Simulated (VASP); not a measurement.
# Si (a cell with a defect) in VASP: notebook

The runs below take Si (a cell with a defect) through single point, with PBE.

All numbers are computed with VASP 6.6.1; they aren't measurements. Logs are shortened: lines on timing, memory, paths and dates and some standing lists are left out, and cuts for length are marked.

**1. The cell of the first run**

The cell holds a defect, 17 atoms: a = 7.679 Å, b = 7.679 Å, c = 7.679 Å, α = 60.00°, β = 60.00°, γ = 60.00°.

**2. Single point, PBE**

File INCAR:

```
  PREC = Accurate
  ENCUT = 400
  EDIFF = 1E-6
  ISMEAR = 0
  SIGMA = 0.02
  LREAL = F
  LASPH = T
  NELM = 120
  ALGO = Normal
  ISIF = 2
  LWAVE = F
  LCHARG = T
  GGA = PE
  LELF = T
  LVHAR = T
  NBANDS = 48
  GGA_COMPAT = F
```

File KPOINTS:

```
regular mesh
0
Gamma
  2 2 2
```

File POSCAR:

```
Si
1.0
    0.0000000000      5.4300000000      5.4300000000
    5.4300000000      0.0000000000      5.4300000000
    5.4300000000      5.4300000000      0.0000000000
Si
17
Direct
   -0.0043719153     -0.0020872007      0.0127619705
    0.1169931860      0.1193795580      0.1484848987
    0.0143604052      0.0164845304      0.5160911602
    0.1382413444      0.1404186924      0.6404888582
   -0.0138278085      0.5062716390      0.0058093923
    0.1177001842      0.6261655617      0.1260550645
   -0.0040109576      0.5127741252      0.4978282689
    0.1173733886      0.6488477901      0.6189232965
    0.5040107735     -0.0115778085      0.0057599448
    0.6238974217      0.1199593002      0.1260119705
    0.5105882136     -0.0017988950      0.4977550645
    0.6467354512      0.1195956722      0.6187582873
    0.4913755985      0.4936487109     -0.0066534991
    0.6160639963      0.6182910681      0.1178886740
    0.5041756906      0.5063861878      0.4879616943
    0.6241755985      0.6264006446      0.6196623389
    0.2696908840      0.2717061694      0.7714870166
```

Potentials or basis: VASP PAW PBE potentials, release 64 (Si).

Command:

```
cat potpaw_PBE.64/Si/POTCAR > POTCAR
mpirun -np 1 vasp_std > vasp.out
```

OUTCAR:

```text
PREC = Accurate
   ENCUT = 400
   EDIFF = 1E-6
   ISMEAR = 0
   LREAL = F
   LASPH = T
   NELM = 120
   ISIF = 2
   GGA = PE

 ion  position               nearest neighbor table
   1  0.996  0.998  0.013-  10 2.33   6 2.33   4 2.35   2 2.37  17 2.99
   2  0.117  0.119  0.148-   3 2.32   1 2.37  17 2.39   5 2.43   9 2.43
   3  0.014  0.016  0.516-  12 2.32   8 2.32   2 2.32   4 2.33
   4  0.138  0.140  0.640-   3 2.33   1 2.35  11 2.35   7 2.35  17 2.47
   5  0.986  0.506  0.006-  14 2.33   6 2.33   2 2.43   8 2.43  17 2.57
   6  0.118  0.626  0.126-   5 2.33   1 2.33   7 2.33  13 2.35
   7  0.996  0.513  0.498-   6 2.33  16 2.33   4 2.35   8 2.37  17 2.98
   8  0.117  0.649  0.619-   3 2.32   7 2.37  17 2.39  15 2.43   5 2.43
   9  0.504  0.988  0.006-  14 2.33  10 2.33  12 2.43   2 2.43  17 2.57
  10  0.624  0.120  0.126-   9 2.33   1 2.33  11 2.33  13 2.35
  11  0.511  0.998  0.498-  10 2.33  16 2.33   4 2.35  12 2.37  17 2.98
  12  0.647  0.120  0.619-   3 2.32  11 2.37  17 2.39  15 2.43   9 2.43
  13  0.491  0.494  0.993-  14 2.34   6 2.35  10 2.35  16 2.35
  14  0.616  0.618  0.118-  15 2.33   5 2.33   9 2.33  13 2.34
  15  0.504  0.506  0.488-  14 2.33  16 2.33  12 2.43   8 2.43  17 2.58
  16  0.624  0.626  0.620-  15 2.33  11 2.33   7 2.33  13 2.35
  17  0.270  0.272  0.771-   2 2.39  12 2.39   8 2.39   4 2.47   9 2.57   5 2.57  15 2.58  11 2.98
                             7 2.98   1 2.99

  LATTYP: Found a face centered cubic cell.
 ALAT       =    10.8600000000

  Lattice vectors:

 A1 = (   0.0000000000,   5.4300000000,   5.4300000000)
 A2 = (   5.4300000000,   0.0000000000,   5.4300000000)
 A3 = (   5.4300000000,   5.4300000000,   0.0000000000)

Analysis of symmetry for initial positions (statically):
=====================================================================
 Subroutine PRICEL returns:
 Original cell was already a primitive cell.

 Routine SETGRP: Setting up the symmetry group for a
 face centered cubic supercell.

 Subroutine GETGRP returns: Found  1 space group operations
 (whereof  1 operations were pure point group operations)
 out of a pool of 48 trial point group operations.

The static configuration has the point symmetry C_1 .

Analysis of symmetry for dynamics (positions and initial velocities):
=====================================================================
 Subroutine PRICEL returns:
 Original cell was already a primitive cell.

 Routine SETGRP: Setting up the symmetry group for a
 face centered cubic supercell.

 Subroutine GETGRP returns: Found  1 space group operations
 (whereof  1 operations were pure point group operations)
[... 123 lines left out ...]
   POTIM  = 0.5000    time-step for ionic-motion
   TEBEG  =    0.0;   TEEND  =   0.0 temperature during run
   PSTRESS=    0.0 pullay stress
   NELECT =      68.0000    total number of electrons
   NUPDOWN=      -1.0000    fix difference up-down
   EMIN   =  10.00;   EMAX   =-10.00  energy-range for DOS
   EFERMI =   0.00;   METHOD = LEGACY
   ISMEAR =     0;   SIGMA  =   0.02  broadening in eV -4-tet -1-fermi 0-gaus
   EFERMI_NEDOS =   21; number of points for ismear=-14 and -15
   IALGO  =     38    algorithm
   IMIX   =      4    mixing-type and parameters
     AMIX     =   0.40;   BMIX     =  1.00
     AMIX_MAG =   1.60;   BMIX_MAG =  1.00
  volume/ion in A,a.u.               =      18.84       127.11
  Fermi-wavevector in a.u.,A,eV,Ry     =   0.976715  1.845724 12.979587  0.953973
  Thomas-Fermi vector in A             =   2.107356
   LORBIT       =      0    0 simple, 1 ext, 2 COOP (PROOUT), +10 PAW based schemes
   GGA     = PE    functional components
   LHFCALC =     F    Hartree Fock is set to
   AEXX    =    0.0000 exact exchange contribution
   IVDW    =     0    specifies the selected vdW correction
   LEPSILON=     F    determine dielectric tensor
   LRPA    =     F    only Hartree local field effects (RPA)
 non-spin polarized calculation
 Gauss-broadening in eV      SIGMA  =   0.02
  energy-cutoff  :      400.00
  volume of cell :      320.21
 maximum number of plane-waves:      5817
   NGX = 25   NGY = 25   NGZ = 25

 number of electron      68.0000000 magnetization

 Free energy of the ion-electron system (eV)
  ---------------------------------------------------
  ext. energy  EPLUGINS =         0.00000000
  ---------------------------------------------------
  free energy    TOTEN  =       -87.83646511 eV

  energy without entropy =      -87.83261037  energy(sigma->0) =      -87.83453774

 E-fermi :   6.8842     XC(G=0):  -9.6838

 val. band max:        6.7679502504   @ k =   0.0000   0.0000   0.0000
 cond. band min:       6.8898078191   @ k =   0.5000   0.5000   0.0000
 fundamental gap:      0.1218575687
 Fermi energy:         6.8842343233

 k-point     1 :       0.0000    0.0000    0.0000
  band No.  band energies     occupation
      1      -6.2919      2.00000
      2      -3.8277      2.00000
      3      -3.6293      2.00000
      4      -3.6286      2.00000
      5      -3.5102      2.00000
      6      -2.7368      2.00000
[... 381 lines left out ...]
     45      10.1555      0.00000
     46      10.3496      0.00000
 [bands above 46 left out]

------------------------ aborting loop because EDIFF is reached ----------------------------------------

  FORCE on cell =-STRESS in cart. coord.  units (eV):
  Direction    XX          YY          ZZ          XY          YZ          ZX
  --------------------------------------------------------------------------------------
  -------------------------------------------------------------------------------------
  Total        9.8936616      9.9200868      9.8685897     -0.6366364     -0.6446367     -0.6466301
  in kB       49.5037558     49.6359766     49.3783062     -3.1854632     -3.2254932     -3.2354675
  external PRESSURE =      49.5060129 kB  Pullay stress =       0.0000000 kB

 VOLUME and BASIS-vectors are now :
 -----------------------------------------------------------------------------
  energy-cutoff  :      400.00
  volume of cell :      320.21
      direct lattice vectors                 reciprocal lattice vectors
     0.000000000  5.430000000  5.430000000    -0.092081031  0.092081031  0.092081031
     5.430000000  0.000000000  5.430000000     0.092081031 -0.092081031  0.092081031
     5.430000000  5.430000000  0.000000000     0.092081031  0.092081031 -0.092081031

 POSITION                                       TOTAL-FORCE (eV/Angst)
 -----------------------------------------------------------------------------------
      5.48796      5.47556     10.82493        -0.005539     -0.006078      0.039022
      1.45450      1.44155      1.28350        -0.004598     -0.002708      0.087226
      2.89189      2.88035      0.16749        -0.054610     -0.053141     -0.055705
      4.24033      4.22851      1.51312        -0.091039     -0.091301     -0.086900
      2.78060      5.38646      8.10397         0.020111      0.025033      0.023743
      4.08456      1.32359      4.03919         0.024465      0.029823      0.028769
[... 9 lines left out ...]
      6.76612      6.75404      6.79063         0.026994      0.028349      0.022167
      5.66454      5.65360      2.93979        -0.209655     -0.212390     -0.210253
 -----------------------------------------------------------------------------------
    total drift:                                0.000117      0.000129      0.000117

  FREE ENERGIE OF THE ION-ELECTRON SYSTEM (eV)
  ---------------------------------------------------
  free  energy   TOTEN  =       -87.8364651085 eV

  energy  without entropy=      -87.8326103713  energy(sigma->0) =      -87.83453774
```

OSZICAR:

```text
N       E                     dE             d eps       ncg     rms          rms(c)
DAV:   1     0.141698210764E+03    0.14170E+03   -0.22410E+04   768   0.947E+02
DAV:   2    -0.771079114084E+02   -0.21881E+03   -0.20810E+03   952   0.158E+02
DAV:   3    -0.892074448292E+02   -0.12100E+02   -0.11895E+02  1000   0.342E+01
DAV:   4    -0.894326318400E+02   -0.22519E+00   -0.22448E+00   952   0.589E+00
DAV:   5    -0.894385263819E+02   -0.58945E-02   -0.58915E-02   960   0.864E-01    0.145E+01
DAV:   6    -0.882894800269E+02    0.11490E+01   -0.88533E-01   896   0.282E+00    0.883E+00
DAV:   7    -0.878271513179E+02    0.46233E+00   -0.12156E+00   920   0.324E+00    0.853E-01
DAV:   8    -0.878340580546E+02   -0.69067E-02   -0.64415E-02   896   0.908E-01    0.444E-01
DAV:   9    -0.878354477024E+02   -0.13896E-02   -0.62322E-03   912   0.267E-01    0.202E-01
DAV:  10    -0.878362196946E+02   -0.77199E-03   -0.89782E-04   896   0.106E-01    0.907E-02
DAV:  11    -0.878364494674E+02   -0.22977E-03   -0.25938E-04   912   0.603E-02    0.237E-02
DAV:  12    -0.878364623391E+02   -0.12872E-04   -0.16739E-05   944   0.152E-02    0.892E-03
DAV:  13    -0.878364649621E+02   -0.26229E-05   -0.46649E-06   896   0.780E-03    0.246E-03
DAV:  14    -0.878364651085E+02   -0.14645E-06   -0.14488E-07   576   0.150E-03
   1 F= -.87836465E+02 E0= -.87834538E+02  d E =-.385474E-02
```

Wall time 2.7 min (1 thread of Intel Xeon (Emerald Rapids), shared host); peak memory 0.34 GiB.

Results:

| Quantity | Value |
| --- | --- |
| Free energy | -87.8365 eV |
| Pressure | 5.0 GPa |
| Largest force | 0.365 eV/Å |
| Band gap on the k mesh | zero (bands 34 and 35 overlap by 0.12 eV) |

Forces on the atoms (eV/Å):
```
Si  -0.006 -0.006  0.039
Si  -0.005 -0.003  0.087
Si  -0.055 -0.053 -0.056
Si  -0.091 -0.091 -0.087
Si   0.020  0.025  0.024
Si   0.024  0.030  0.029
Si  -0.005  0.036 -0.006
Si  -0.004  0.087 -0.005
Si   0.026  0.022  0.024
Si   0.029  0.022  0.029
Si   0.036 -0.006 -0.006
Si   0.088 -0.003 -0.006
Si   0.053  0.054  0.055
Si   0.048  0.047  0.047
Si   0.025  0.024  0.020
Si   0.027  0.028  0.022
Si  -0.210 -0.212 -0.210
```

Caveat: the k points lie up to 0.50 Å⁻¹ apart.

**3. Single point, PBE**

File INCAR:

```
PREC     = Accurate       # precision mode
ENCUT    = 400            # plane-wave cutoff, eV
EDIFF    = 1E-6           # SCF threshold, eV
ISMEAR   = 0              # smearing method
SIGMA    = 0.02           # smearing width, eV
LREAL    = F              # projectors in reciprocal space
LASPH    = T              # aspherical terms in the spheres
NELM     = 120            # most SCF steps
ALGO     = Normal         # electronic algorithm
ISIF     = 2              # what is computed and relaxed
LWAVE    = F              # write WAVECAR
LCHARG   = T              # write CHGCAR
GGA      = PE             # functional
LELF     = T              # ELF
LVHAR    = T            
NBANDS   = 48             # bands
GGA_COMPAT= F
```

File KPOINTS:

```
Automatic mesh
0
Gamma
  2 2 2
```

File POSCAR:

```
Si
1.0
    0.0000000000      5.4300000000      5.4300000000
    5.4300000000      0.0000000000      5.4300000000
    5.4300000000      5.4300000000      0.0000000000
Si
17
Direct
    0.0047858195     -0.0096449355      0.0064235727
    0.1209367403      0.1183091160      0.1478960405
   -0.0385313076      0.0151797422      0.5155112339
    0.1188195212      0.1203699816      0.6208381215
    0.0060255985      0.5049418048      0.0052992634
    0.1474514733      0.6196824125      0.1200803867
    0.0048347145      0.5060081952      0.4907652855
    0.1210036832      0.6475611418      0.6186749540
    0.4996937385     -0.0026322284      0.0120677716
    0.6328910681      0.1215671271      0.1266835175
    0.4976626151     -0.0016860037      0.4987372007
    0.5905659300      0.1386163904      0.6389983425
    0.5211370166      0.4951976059     -0.0044011050
    0.6341562615      0.6255343462      0.1258973297
    0.4997753223      0.5116736648      0.4977377532
    0.6329523020      0.6262727440      0.6219707182
    0.1998596685      0.2692734807      0.7695806630
```

Potentials or basis: VASP PAW PBE potentials, release 64 (Si).

Command:

```
cat potpaw_PBE.64/Si/POTCAR > POTCAR
mpirun -np 1 vasp_std > vasp.out
```

OUTCAR:

```text
PREC = Accurate
   ENCUT = 400
   EDIFF = 1E-6
   ISMEAR = 0
   LREAL = F
   LASPH = T
   NELM = 120
   ISIF = 2
   GGA = PE

 ion  position               nearest neighbor table
   1  0.005  0.990  0.006-   6 2.33  10 2.33   2 2.42   4 2.42  17 2.59
   2  0.121  0.118  0.148-   3 2.32   9 2.38  17 2.39   1 2.42   5 2.43
   3  0.961  0.015  0.516-   2 2.32   4 2.32   8 2.32  12 2.33
   4  0.119  0.120  0.621-   3 2.32  11 2.38  17 2.39   1 2.42   7 2.42
   5  0.006  0.505  0.005-   6 2.33  14 2.33   8 2.43   2 2.43  17 2.58
   6  0.147  0.620  0.120-   1 2.33   7 2.33   5 2.33  13 2.34
   7  0.005  0.506  0.491-   6 2.33  16 2.33   8 2.42   4 2.42  17 2.59
   8  0.121  0.648  0.619-   3 2.32  15 2.38  17 2.39   7 2.42   5 2.43
   9  0.500  0.997  0.012-  14 2.33  10 2.33  12 2.35   2 2.38  17 2.95
  10  0.633  0.122  0.127-   1 2.33   9 2.33  11 2.33  13 2.34
  11  0.498  0.998  0.499-  16 2.33  10 2.33  12 2.35   4 2.38  17 2.95
  12  0.591  0.139  0.639-   3 2.33  15 2.35   9 2.35  11 2.35  17 2.45
  13  0.521  0.495  0.996-   6 2.34  14 2.34  16 2.34  10 2.34
  14  0.634  0.626  0.126-   5 2.33   9 2.33  15 2.33  13 2.34
  15  0.500  0.512  0.498-  14 2.33  16 2.33  12 2.35   8 2.38  17 2.95
  16  0.633  0.626  0.622-   7 2.33  15 2.33  11 2.33  13 2.34
  17  0.200  0.269  0.770-   8 2.39   2 2.39   4 2.39  12 2.45   5 2.58   7 2.59   1 2.59  11 2.95
                             9 2.95  15 2.95

  LATTYP: Found a face centered cubic cell.
 ALAT       =    10.8600000000

  Lattice vectors:

 A1 = (   0.0000000000,   5.4300000000,   5.4300000000)
 A2 = (   5.4300000000,   0.0000000000,   5.4300000000)
 A3 = (   5.4300000000,   5.4300000000,   0.0000000000)

Analysis of symmetry for initial positions (statically):
=====================================================================
 Subroutine PRICEL returns:
 Original cell was already a primitive cell.

 Routine SETGRP: Setting up the symmetry group for a
 face centered cubic supercell.

 Subroutine GETGRP returns: Found  1 space group operations
 (whereof  1 operations were pure point group operations)
 out of a pool of 48 trial point group operations.

[... 152 lines left out ...]
   GGA     = PE    functional components
   LHFCALC =     F    Hartree Fock is set to
   AEXX    =    0.0000 exact exchange contribution
   IVDW    =     0    specifies the selected vdW correction
   LEPSILON=     F    determine dielectric tensor
   LRPA    =     F    only Hartree local field effects (RPA)
 non-spin polarized calculation
 Gauss-broadening in eV      SIGMA  =   0.02
  energy-cutoff  :      400.00
  volume of cell :      320.21
 maximum number of plane-waves:      5817
   NGX = 25   NGY = 25   NGZ = 25

 number of electron      68.0000001 magnetization

 Free energy of the ion-electron system (eV)
  ---------------------------------------------------
  ext. energy  EPLUGINS =         0.00000000
  ---------------------------------------------------
  free energy    TOTEN  =       -87.86864836 eV

  energy without entropy =      -87.86482509  energy(sigma->0) =      -87.86673672

 E-fermi :   6.8943     XC(G=0):  -9.6817

 val. band max:        6.7630574352   @ k =   0.0000   0.0000   0.0000
 cond. band min:       6.8989539653   @ k =   0.5000   0.5000   0.0000
 fundamental gap:      0.1358965301
 Fermi energy:         6.8942773900

 k-point     1 :       0.0000    0.0000    0.0000
  band No.  band energies     occupation
      1      -6.2978      2.00000
      2      -3.8200      2.00000
      3      -3.6307      2.00000
      4      -3.6285      2.00000
      5      -3.5280      2.00000
      6      -2.7557      2.00000
[... 381 lines left out ...]
     45      10.1456      0.00000
     46      10.3185      0.00000
 [bands above 46 left out]

------------------------ aborting loop because EDIFF is reached ----------------------------------------

  FORCE on cell =-STRESS in cart. coord.  units (eV):
  Direction    XX          YY          ZZ          XY          YZ          ZX
  --------------------------------------------------------------------------------------
  -------------------------------------------------------------------------------------
  Total       10.1867255      9.9907323      9.9778906      0.4609361     -0.4972094      0.4615667
  in kB       50.9701252     49.9894570     49.9252028      2.3063322     -2.4878282      2.3094874
  external PRESSURE =      50.2949283 kB  Pullay stress =       0.0000000 kB

 VOLUME and BASIS-vectors are now :
 -----------------------------------------------------------------------------
  energy-cutoff  :      400.00
  volume of cell :      320.21
      direct lattice vectors                 reciprocal lattice vectors
     0.000000000  5.430000000  5.430000000    -0.092081031  0.092081031  0.092081031
     5.430000000  0.000000000  5.430000000     0.092081031 -0.092081031  0.092081031
     5.430000000  5.430000000  0.000000000     0.092081031  0.092081031 -0.092081031

 POSITION                                       TOTAL-FORCE (eV/Angst)
 -----------------------------------------------------------------------------------
      5.41251      0.06087      5.40362         0.022796     -0.026521     -0.023808
      1.44549      1.45976      1.29910        -0.005527     -0.106442      0.024096
      2.88165      8.02000      5.30320        -0.064264      0.070440      0.070155
      4.02476      4.01634      1.29880         0.085577      0.014402      0.015040
      2.77061      0.06149      2.77455         0.030638     -0.024833     -0.025112
      4.01691      1.45270      4.16554         0.034675     -0.040870     -0.041164
[... 9 lines left out ...]
      6.77796      6.81423      6.83759         0.021926     -0.030737     -0.017736
      5.64098      5.26406      2.54739        -0.166442      0.166042      0.165689
 -----------------------------------------------------------------------------------
    total drift:                                0.000069     -0.000060     -0.000052

  FREE ENERGIE OF THE ION-ELECTRON SYSTEM (eV)
  ---------------------------------------------------
  free  energy   TOTEN  =       -87.8686483567 eV

  energy  without entropy=      -87.8648250929  energy(sigma->0) =      -87.86673672
```

Run time: 1.7 min. Hardware: 1 thread of Intel Xeon 8481C, shared host; peak memory 0.34 GiB.

Results:

- Free energy: -87.8686 eV
- Pressure: 5.0 GPa
- Largest force: 0.288 eV/Å
- Band gap on the k mesh: zero (bands 34 and 35 overlap by 0.14 eV)

Forces on the atoms (eV/Å):
```
Si   0.023 -0.027 -0.024
Si  -0.006 -0.106  0.024
Si  -0.064  0.070  0.070
Si   0.086  0.014  0.015
Si   0.031 -0.025 -0.025
Si   0.035 -0.041 -0.041
Si   0.022 -0.024 -0.026
Si  -0.006  0.024 -0.106
Si  -0.004 -0.035  0.000
Si   0.022 -0.017 -0.030
Si   0.036  0.005  0.005
Si  -0.089  0.086  0.086
Si   0.040 -0.041 -0.042
Si   0.024 -0.019 -0.019
Si  -0.004 -0.001 -0.035
Si   0.022 -0.031 -0.018
Si  -0.166  0.166  0.166
```

Levels at points of the mesh, in eV from the Fermi level:
```
           k point  band 31  band 32  band 33  band 34  band 35  band 36  band 37  band 38
(0.00, 0.00, 0.00)    -0.85    -0.80    -0.79    -0.46    -0.13    -0.13     0.09     0.09
(0.50, 0.00, 0.00)    -1.55    -1.40    -1.40    -0.36     0.40     0.43     1.04     1.05
(0.00, 0.50, 0.00)    -1.47    -1.44    -1.24    -0.25     0.29     0.75     0.81     0.90
(0.00, 0.00, 0.50)    -1.47    -1.44    -1.24    -0.25     0.29     0.75     0.81     0.90
(0.50, 0.50, 0.50)    -1.46    -1.44    -1.23    -0.25     0.28     0.75     0.81     0.90
(0.50, 0.50, 0.00)    -2.00    -1.85    -0.94     0.00     0.56     1.09     1.19     1.23
(0.00, 0.50, 0.50)    -2.00    -1.86    -0.94     0.01     0.56     1.08     1.19     1.22
(0.50, 0.00, 0.50)    -2.00    -1.85    -0.94     0.00     0.56     1.09     1.19     1.22
```

Caveat: the k points lie up to 0.50 Å⁻¹ apart.

The gap in the log of VASP goes by the Fermi energy; the results here count the filled bands.